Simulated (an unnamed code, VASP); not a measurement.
**Two plane-wave programs on Sr**

```
CELL_PARAMETERS angstrom
4.05072 0.00000 0.00000
0.00000 4.05072 0.00000
0.00000 0.00000 7.18446
ATOMIC_POSITIONS crystal
Sr 0.50000 0.00000 0.58432
Sr 0.00000 0.50000 0.41568
```

Alike in both runs: task relaxation of cell and atoms; functional PBE; k mesh 4 × 4 × 4; occupations gaussian, width 0.1 eV; no spin polarisation.

|  | VASP | unnamed code |
| --- | --- | --- |
| version | VASP 6.6.1 | unnamed code |
| potentials or method | VASP PAW PBE potentials, release 64 (Sr_sv) | scalar-relativistic, plane waves, PAW |
| plane-wave cutoff (eV) | 600 | 420 |
| valence electrons in the cell | 20 | 20 |

```tsv
	VASP	unnamed code	unnamed code less VASP
gap on the k mesh at the Fermi level, each at its own relaxed structure (eV)	none	none	-
relaxed volume (Å³/atom)	55.09	54.89	-0.203
relaxed length of the cell vector where the two differ most in proportion (Å)	6.156	6.132	-0.0242
```

A gap of «none» marks a metal or a gap that the smearing closes.

The k mesh is coarse, so the values compare programs but aren't converged.

Time and hardware:

|  | VASP | unnamed code |
| --- | --- | --- |
| wall time | not given | 49 s |
| run on | 1 core | 1 thread |
| processor | AMD EPYC 9R45 (Zen 5) | Intel Xeon at 2.5 GHz (Skylake/Cascade Lake) |
| launch command | `mpirun -np 1 vasp_std > vasp.out` | `dft run input.yaml --threads 1 --pin off --max-ram 2560MiB --backend cpu --events-out ev --progress --plain --runs-dir out` |

Each run was timed once on a host shared with other jobs, which can slow it. The unnamed code's time covers its whole relaxation, of 10 steps. The unnamed code was a development build.
